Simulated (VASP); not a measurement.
# Si4IrPd in VASP: further runs

Runs on Si4IrPd. Level: PBE. Tasks: single point.

Program: VASP 6.6.1. These are calculated values, not measurements. Logs are shortened: lines on timing, memory, paths and dates and some standing lists are left out, and cuts for length are marked.

## Step 1: The cell of the first run

The typed cell holds 6 atoms: a = 4.241 Å, b = 4.241 Å, c = 5.227 Å, α = 90.00°, β = 90.00°, γ = 90.00°.

The cell was generated, and may not be a known phase.

## Step 2: Single point, PBE

INCAR

```
  ALGO = Normal
  EDIFF = 1E-6
  ENCUT = 500
  GGA = PE
  GGA_COMPAT = F
  ISIF = 2
  ISMEAR = 0
  LASPH = T
  LCHARG = F
  LREAL = F
  LWAVE = F
  NBANDS = 26
  NELM = 120
  PREC = Accurate
  SIGMA = 0.2
```

KPOINTS

```
k-points
0
Gamma
  4 4 3
```

POSCAR

```
Si4IrPd
1.0
    4.2407151060      0.0000000000      0.0000000000
    0.0000000000      4.2407151060      0.0000000000
    0.0000000000      0.0000000000      5.2265934962
Si Pd Ir
4 1 1
Direct
    0.5000000000      0.0000000000      0.3929392555
    0.0000000000      0.5000000000      0.3929392555
    0.5000000000      0.0000000000      0.9433316303
    0.0000000000      0.5000000000      0.9433316303
    0.0000000000      0.0000000000      0.6677804664
    0.5000000000      0.5000000000      0.6681087219
```

Potentials or basis: VASP PAW PBE potentials, release 64 (Si, Pd, Ir).

Command:

```console
$ cat potpaw_PBE.64/Si/POTCAR potpaw_PBE.64/Pd/POTCAR potpaw_PBE.64/Ir/POTCAR > POTCAR
$ mpirun -np 1 vasp_std > vasp.out
```

OUTCAR:

```text
EDIFF = 1E-6
   ENCUT = 500
   GGA = PE
   ISIF = 2
   ISMEAR = 0
   LASPH = T
   LREAL = F
   NELM = 120
   PREC = Accurate

 ion  position               nearest neighbor table
   1  0.500  0.000  0.393-   3 2.35   5 2.56   5 2.56   6 2.56   6 2.56   3 2.88   2 3.00   2 3.00
                             2 3.00   2 3.00
   2  0.000  0.500  0.393-   4 2.35   5 2.56   5 2.56   6 2.56   6 2.56   4 2.88   1 3.00   1 3.00
                             1 3.00   1 3.00
   3  0.500  0.000  0.943-   1 2.35   6 2.56   6 2.56   5 2.56   5 2.56   1 2.88   4 3.00   4 3.00
                             4 3.00   4 3.00
   4  0.000  0.500  0.943-   2 2.35   6 2.56   6 2.56   5 2.56   5 2.56   2 2.88   3 3.00   3 3.00
                             3 3.00   3 3.00
   5  0.000  0.000  0.668-   1 2.56   2 2.56   2 2.56   1 2.56   3 2.56   4 2.56   4 2.56   3 2.56
                             6 3.00   6 3.00   6 3.00   6 3.00
   6  0.500  0.500  0.668-   1 2.56   2 2.56   1 2.56   2 2.56   3 2.56   3 2.56   4 2.56   4 2.56
                             5 3.00   5 3.00   5 3.00   5 3.00

  LATTYP: Found a simple tetragonal cell.
 ALAT       =     4.2407151060
 C/A-ratio  =     1.2324792790

  Lattice vectors:

 A1 = (   4.2407151060,   0.0000000000,   0.0000000000)
 A2 = (   0.0000000000,   4.2407151060,   0.0000000000)
 A3 = (   0.0000000000,   0.0000000000,   5.2265934962)

Analysis of symmetry for initial positions (statically):
=====================================================================
 Subroutine PRICEL returns:
 Original cell was already a primitive cell.

 Routine SETGRP: Setting up the symmetry group for a
 simple tetragonal supercell.

 Subroutine GETGRP returns: Found  8 space group operations
 (whereof  8 operations were pure point group operations)
 out of a pool of 16 trial point group operations.

The static configuration has the point symmetry C_4v.

Analysis of symmetry for dynamics (positions and initial velocities):
=====================================================================
 Subroutine PRICEL returns:
 Original cell was already a primitive cell.

 Routine SETGRP: Setting up the symmetry group for a
 simple tetragonal supercell.

 Subroutine GETGRP returns: Found  8 space group operations
 (whereof  8 operations were pure point group operations)
 out of a pool of 16 trial point group operations.

The dynamic configuration has the point symmetry C_4v.

 Subroutine INISYM returns: Found  8 space group operations
 (whereof  8 operations are pure point group operations),
[... 94 lines left out ...]
   NSW    =      0    number of steps for IOM
   IBRION =     -1    ionic relax: 0-MD 1-quasi-New 2-CG
   NFREE  =      0    steps in history (QN), initial steepest desc. (CG)
   ISIF   =      2    stress and relaxation
   ISYM   =      2    0-nonsym 1-usesym 2-fastsym
   POTIM  = 0.5000    time-step for ionic-motion
   TEBEG  =    0.0;   TEEND  =   0.0 temperature during run
   PSTRESS=    0.0 pullay stress
   NELECT =      35.0000    total number of electrons
   NUPDOWN=      -1.0000    fix difference up-down
   EMIN   =  10.00;   EMAX   =-10.00  energy-range for DOS
   EFERMI =   0.00;   METHOD = LEGACY
   ISMEAR =     0;   SIGMA  =   0.20  broadening in eV -4-tet -1-fermi 0-gaus
   EFERMI_NEDOS =   21; number of points for ismear=-14 and -15
   IALGO  =     38    algorithm
   IMIX   =      4    mixing-type and parameters
     AMIX     =   0.40;   BMIX     =  1.00
     AMIX_MAG =   1.60;   BMIX_MAG =  1.00
  volume/ion in A,a.u.               =      15.67       105.72
  Fermi-wavevector in a.u.,A,eV,Ry     =   1.177783  2.225687 18.873625  1.387172
  Thomas-Fermi vector in A             =   2.314123
   LORBIT       =      0    0 simple, 1 ext, 2 COOP (PROOUT), +10 PAW based schemes
   GGA     = PE    functional components
   LHFCALC =     F    Hartree Fock is set to
   AEXX    =    0.0000 exact exchange contribution
   IVDW    =     0    specifies the selected vdW correction
   LEPSILON=     F    determine dielectric tensor
   LRPA    =     F    only Hartree local field effects (RPA)
 non-spin polarized calculation
 Gauss-broadening in eV      SIGMA  =   0.20
  energy-cutoff  :      500.00
  volume of cell :       93.99
 maximum number of plane-waves:      2395
 NGX is ok and might be reduce to    32

 number of electron      34.9999998 magnetization

 Free energy of the ion-electron system (eV)
  ---------------------------------------------------
  ext. energy  EPLUGINS =         0.00000000
  ---------------------------------------------------
  free energy    TOTEN  =       -36.76692071 eV

  energy without entropy =      -36.72170838  energy(sigma->0) =      -36.74431455

 E-fermi :   9.5266     XC(G=0): -11.4345

 val. band max:        9.4584294574   @ k =   0.2500   0.2500   0.0000
 cond. band min:       9.6000651089   @ k =   0.0000   0.0000   0.3333
 fundamental gap:      0.1416356515
 Fermi energy:         9.5266099244

 k-point     1 :       0.0000    0.0000    0.0000
  band No.  band energies     occupation
      1      -3.6085      2.00000
      2       0.0256      2.00000
      3       1.4272      2.00000
      4       1.6420      2.00000
      5       3.3954      2.00000
      6       3.3954      2.00000
[... 337 lines left out ...]
     25      14.5315      0.00000
     26      14.5315      0.00000

------------------------ aborting loop because EDIFF is reached ----------------------------------------

  FORCE on cell =-STRESS in cart. coord.  units (eV):
  Direction    XX          YY          ZZ          XY          YZ          ZX
  --------------------------------------------------------------------------------------
  -------------------------------------------------------------------------------------
  Total        0.3093091      0.3093091     -0.0672076      0.0000000      0.0000000      0.0000000
  in kB        5.2723766      5.2723766     -1.1455982      0.0000000      0.0000000      0.0000000
  external PRESSURE =       3.1330517 kB  Pullay stress =       0.0000000 kB

 VOLUME and BASIS-vectors are now :
 -----------------------------------------------------------------------------
  energy-cutoff  :      500.00
  volume of cell :       93.99
      direct lattice vectors                 reciprocal lattice vectors
     4.240715106  0.000000000  0.000000000     0.235809286  0.000000000  0.000000000
     0.000000000  4.240715106  0.000000000     0.000000000  0.235809286  0.000000000
     0.000000000  0.000000000  5.226593496     0.000000000  0.000000000  0.191329209

 POSITION                                       TOTAL-FORCE (eV/Angst)
 -----------------------------------------------------------------------------------
      2.12036      0.00000      2.05373        -0.000000      0.000000     -0.061103
      0.00000      2.12036      2.05373        -0.000000      0.000000     -0.061103
      2.12036      0.00000      4.93041        -0.000000      0.000000      0.055901
      0.00000      2.12036      4.93041        -0.000000      0.000000      0.055901
      0.00000      0.00000      3.49022         0.000000      0.000000      0.007775
      2.12036      2.12036      3.49193        -0.000000     -0.000000      0.002629
 -----------------------------------------------------------------------------------
    total drift:                                0.000000     -0.000000     -0.000025

  FREE ENERGIE OF THE ION-ELECTRON SYSTEM (eV)
  ---------------------------------------------------
  free  energy   TOTEN  =       -36.7669207076 eV

  energy  without entropy=      -36.7217083827  energy(sigma->0) =      -36.74431455
```

Wall time 15 s (1 thread of Intel Xeon 8481C, shared host); peak memory 0.2 GiB.

What came out:

| Item | Value |
| --- | --- |
| Free energy | -36.7669 eV |
| Pressure | 0.3 GPa |
| Largest force | 0.061 eV/Å |
| Band gap on the k mesh | zero (an odd number of electrons rules out a gap without spin polarisation) |

Forces in eV/Å, atoms in the order of the input:
```
Si   0.000  0.000 -0.061
Si   0.000  0.000 -0.061
Si   0.000  0.000  0.056
Si   0.000  0.000  0.056
Pd   0.000  0.000  0.008
Ir   0.000  0.000  0.003
```

Caveat: the k points lie up to 0.40 Å⁻¹ apart, too coarse for converged energies and pressures of a metal; spin-orbit coupling is left out, which moves the levels of the heavy elements; an odd number of electrons without spin polarisation forces a metal; a magnetic or distorted state may lie lower.

## Step 3: Single point, PBE (14.90 Å³/atom)

This run uses another cell than the first one, of 14.90 Å³/atom.

INCAR

```
  ALGO = Normal
  EDIFF = 1E-6
  ENCUT = 500
  GGA = PE
  GGA_COMPAT = False
  ISIF = 2
  ISMEAR = 0
  LASPH = True
  LCHARG = True
  LELF = True
  LREAL = False
  LVHAR = True
  LWAVE = False
  NBANDS = 26
  NELM = 120
  PREC = Accurate
  SIGMA = 0.1
```

KPOINTS

```
k-points
0
Gamma
  8 8 6
```

POSCAR

```
Si4IrPd
1.0
    4.0215549597      0.0000000000      0.0000000000
    0.0000000000      4.0215549597      0.0000000000
    0.0000000000      0.0000000000      5.5289605097
Si Pd Ir
4 1 1
Direct
    0.0000000000      0.5000000000      0.7518191916
    0.5000000000      0.0000000000      0.7518191916
    0.0000000000      0.5000000000      0.2481808084
    0.5000000000      0.0000000000      0.2481808084
    0.5000000000      0.5000000000      0.5000000000
    0.0000000000      0.0000000000      0.0000000000
```

Potentials or basis: VASP PAW PBE potentials, release 64 (Si, Pd, Ir).

Command:

```console
$ cat potpaw_PBE.64/Si/POTCAR potpaw_PBE.64/Pd/POTCAR potpaw_PBE.64/Ir/POTCAR > POTCAR
$ mpirun -np 1 vasp_std > vasp.out
```

OUTCAR:

```text
EDIFF = 1E-6
   ENCUT = 500
   GGA = PE
   ISIF = 2
   ISMEAR = 0
   LASPH = True
   LREAL = False
   NELM = 120
   PREC = Accurate

 ion  position               nearest neighbor table
   1  0.000  0.500  0.752-   6 2.43   6 2.43   5 2.45   5 2.45   3 2.74   3 2.78   2 2.84   2 2.84
                             2 2.84   2 2.84
   2  0.500  0.000  0.752-   6 2.43   6 2.43   5 2.45   5 2.45   4 2.74   4 2.78   1 2.84   1 2.84
                             1 2.84   1 2.84
   3  0.000  0.500  0.248-   6 2.43   6 2.43   5 2.45   5 2.45   1 2.74   1 2.78   4 2.84   4 2.84
                             4 2.84   4 2.84
   4  0.500  0.000  0.248-   6 2.43   6 2.43   5 2.45   5 2.45   2 2.74   2 2.78   3 2.84   3 2.84
                             3 2.84   3 2.84
   5  0.500  0.500  0.500-   1 2.45   2 2.45   3 2.45   4 2.45   2 2.45   4 2.45   1 2.45   3 2.45

   6  0.000  0.000  0.000-   1 2.43   2 2.43   3 2.43   4 2.43   1 2.43   3 2.43   2 2.43   4 2.43

  LATTYP: Found a simple tetragonal cell.
 ALAT       =     4.0215549597
 C/A-ratio  =     1.3748315179

  Lattice vectors:

 A1 = (   4.0215549597,   0.0000000000,   0.0000000000)
 A2 = (   0.0000000000,   4.0215549597,   0.0000000000)
 A3 = (   0.0000000000,   0.0000000000,   5.5289605097)

Analysis of symmetry for initial positions (statically):
=====================================================================
 Subroutine PRICEL returns:
 Original cell was already a primitive cell.

 Routine SETGRP: Setting up the symmetry group for a
 simple tetragonal supercell.

 Subroutine GETGRP returns: Found 16 space group operations
 (whereof 16 operations were pure point group operations)
 out of a pool of 16 trial point group operations.

The static configuration has the point symmetry D_4h.

Analysis of symmetry for dynamics (positions and initial velocities):
=====================================================================
 Subroutine PRICEL returns:
 Original cell was already a primitive cell.
[... 139 lines left out ...]
  Thomas-Fermi vector in A             =   2.333444
   LORBIT       =      0    0 simple, 1 ext, 2 COOP (PROOUT), +10 PAW based schemes
   GGA     = PE    functional components
   LHFCALC =     F    Hartree Fock is set to
   AEXX    =    0.0000 exact exchange contribution
   IVDW    =     0    specifies the selected vdW correction
   LEPSILON=     F    determine dielectric tensor
   LRPA    =     F    only Hartree local field effects (RPA)
 non-spin polarized calculation
 Gauss-broadening in eV      SIGMA  =   0.10
  energy-cutoff  :      500.00
  volume of cell :       89.42
 maximum number of plane-waves:      2293
 NGX is ok and might be reduce to    30

 number of electron      35.0000002 magnetization

 Free energy of the ion-electron system (eV)
  ---------------------------------------------------
  ext. energy  EPLUGINS =         0.00000000
  ---------------------------------------------------
  free energy    TOTEN  =       -37.89809602 eV

  energy without entropy =      -37.89367984  energy(sigma->0) =      -37.89588793

 E-fermi :   9.9694     XC(G=0): -11.5871

 val. band max:        9.9541791286   @ k =   0.1250   0.1250   0.5000
 cond. band min:      10.0245793842   @ k =   0.2500   0.0000   0.1667
 fundamental gap:      0.0704002556
 Fermi energy:         9.9694117621

 k-point     1 :       0.0000    0.0000    0.0000
  band No.  band energies     occupation
      1      -3.2217      2.00000
      2       0.9718      2.00000
      3       1.2396      2.00000
      4       2.0243      2.00000
      5       3.3991      2.00000
      6       3.4658      2.00000
[... 685 lines left out ...]
     25      15.5131      0.00000
     26      15.8129      0.00000

 [... further k-points ...]

------------------------ aborting loop because EDIFF is reached ----------------------------------------

  FORCE on cell =-STRESS in cart. coord.  units (eV):
  Direction    XX          YY          ZZ          XY          YZ          ZX
  --------------------------------------------------------------------------------------
  -------------------------------------------------------------------------------------
  Total        6.1165726      6.1165726      6.0990290      0.0000000      0.0000000      0.0000000
  in kB      109.5941091    109.5941091    109.2797702      0.0000000      0.0000000      0.0000000
  external PRESSURE =     109.4893295 kB  Pullay stress =       0.0000000 kB

 VOLUME and BASIS-vectors are now :
 -----------------------------------------------------------------------------
  energy-cutoff  :      500.00
  volume of cell :       89.42
      direct lattice vectors                 reciprocal lattice vectors
     4.021554960  0.000000000  0.000000000     0.248660036  0.000000000  0.000000000
     0.000000000  4.021554960  0.000000000     0.000000000  0.248660036  0.000000000
     0.000000000  0.000000000  5.528960510     0.000000000  0.000000000  0.180865824

 POSITION                                       TOTAL-FORCE (eV/Angst)
 -----------------------------------------------------------------------------------
      0.00000      2.01078      4.15678        -0.000000      0.000000     -0.009629
      2.01078      0.00000      4.15678         0.000000     -0.000000     -0.009629
      0.00000      2.01078      1.37218         0.000000      0.000000      0.009629
      2.01078      0.00000      1.37218        -0.000000     -0.000000      0.009629
      2.01078      2.01078      2.76448         0.000000      0.000000     -0.000000
      0.00000      0.00000      0.00000         0.000000      0.000000     -0.000000
 -----------------------------------------------------------------------------------
    total drift:                                0.000000      0.000000      0.000000

  FREE ENERGIE OF THE ION-ELECTRON SYSTEM (eV)
  ---------------------------------------------------
  free  energy   TOTEN  =       -37.8980960161 eV

  energy  without entropy=      -37.8936798356  energy(sigma->0) =      -37.89588793
```

stdout:

```text
POSCAR found type information on POSCAR SiPdIr
 POSCAR found :  3 types and       6 ions
 scaLAPACK will be used
 LDA part: xc-table for (Slater+PW92), standard interpolation
 POSCAR, INCAR and KPOINTS ok, starting setup
 FFT: planning ... GRIDC
 FFT: planning ... GRID_SOFT
 FFT: planning ... GRID
 WAVECAR not read
 entering main loop
```

It took 1.8 min on 1 thread of Intel Xeon 8481C, shared host; peak memory 0.28 GiB.

Results:

* Free energy: -37.8981 eV
* Pressure: 10.9 GPa
* Largest force: 0.010 eV/Å
* Band gap on the k mesh: zero (an odd number of electrons rules out a gap without spin polarisation)

Forces in eV/Å, atoms in the order of the input:
```
Si   0.000  0.000 -0.010
Si   0.000  0.000 -0.010
Si   0.000  0.000  0.010
Si   0.000  0.000  0.010
Pd   0.000  0.000  0.000
Ir   0.000  0.000  0.000
```

Levels at points of the mesh, in eV from the Fermi level:
| k point | band 15 | band 16 | band 17 | band 18 | band 19 | band 20 | band 21 | band 22 |
| --- | --- | --- | --- | --- | --- | --- | --- | --- |
| (0.00, 0.00, 0.00) | -3.15 | -1.69 | 0.80 | 3.05 | 3.19 | 3.19 | 3.51 | 3.73 |
| (0.50, 0.00, 0.00) | -2.87 | -1.68 | -0.67 | 0.08 | 1.27 | 2.67 | 2.78 | 2.97 |
| (0.50, 0.50, 0.00) | -3.75 | -3.64 | -3.01 | -2.92 | 1.50 | 1.50 | 2.92 | 3.71 |
| (0.00, 0.00, 0.50) | -0.83 | -0.80 | -0.55 | -0.53 | -0.53 | 0.87 | 2.81 | 3.53 |
| (0.50, 0.00, 0.50) | -1.11 | -1.04 | -1.04 | -0.86 | 1.08 | 1.16 | 2.76 | 3.15 |
| (0.50, 0.50, 0.50) | -3.67 | -3.01 | -2.44 | -1.04 | 2.55 | 2.55 | 3.92 | 3.92 |

Caveat: the cell stands under pressure; spin-orbit coupling is left out, which moves the levels of the heavy elements; an odd number of electrons without spin polarisation forces a metal; a magnetic or distorted state may lie lower.

The gap in the log of VASP goes by the Fermi energy; the results here count the filled bands.